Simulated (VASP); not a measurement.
A run of VASP 6.6.1:

The input POSCAR:

```
Ga2AsP
1.0
    1.9649260697      1.1344505953      6.4199613466
   -1.9649260697      1.1344505953      6.4199613466
    0.0000000000     -2.2689011906      6.4199613466
P As Ga
1 1 2
Direct
   -0.0000505146     -0.0000505146     -0.0000505146
    0.5001237223      0.5001237223      0.5001237223
    0.6273892172      0.6273892172      0.6273892172
    0.1225375751      0.1225375751      0.1225375751
```

INCAR.step1

```
ALGO = Normal
EDIFF = 1E-8
ENCUT = 500
ISMEAR = 0
LASPH = T
LCHARG = F
LREAL = F
LWAVE = T
NELM = 60
PREC = Accurate
SIGMA = 0.01
```

INCAR.step2

```
ALGO = Exact
EDIFF = 1E-8
ENCUT = 500
ISMEAR = 0
ISTART = 1
LASPH = T
LCHARG = F
LOPTICS = T
LREAL = F
LWAVE = T
NBANDS = 132
NELM = 1
PREC = Accurate
SIGMA = 0.01
```

The input INCAR.step3:

```
ALGO = EVGW0
EDIFF = 1E-8
ENCUT = 500
ENCUTGW = 60
ISMEAR = 0
ISTART = 1
LASPH = T
LCHARG = F
LREAL = F
LWAVE = F
NBANDS = 132
NBANDSGW = 26
NELMGW = 1
NOMEGA = 48
PREC = Accurate
PRECFOCK = Fast
SIGMA = 0.01
```

KPOINTS

```
k-points
0
Gamma
  4 4 4
```

Potentials or basis: VASP PAW LDA potentials, release 64 (P_GW, As_GW, Ga_d_GW).

The run is started by

```sh
$ cat potpaw_LDA.64/P_GW/POTCAR potpaw_LDA.64/As_GW/POTCAR potpaw_LDA.64/Ga_d_GW/POTCAR > POTCAR
$ cp INCAR.step1 INCAR
$ mpirun -np 1 vasp_std > vasp.out
$ cp INCAR.step2 INCAR
$ mpirun -np 1 vasp_std > vasp.out
$ cp INCAR.step3 INCAR
$ mpirun -np 1 vasp_std > vasp.out
```

Hardware: 1 thread of AMD EPYC 7R13, on a shared host.

Problem. How long does it take, and how much memory?

Solution. Run time: 94 min on 1 thread of AMD EPYC 7R13 (shared host), peak memory 1.5 GiB. Counts: k points 13.
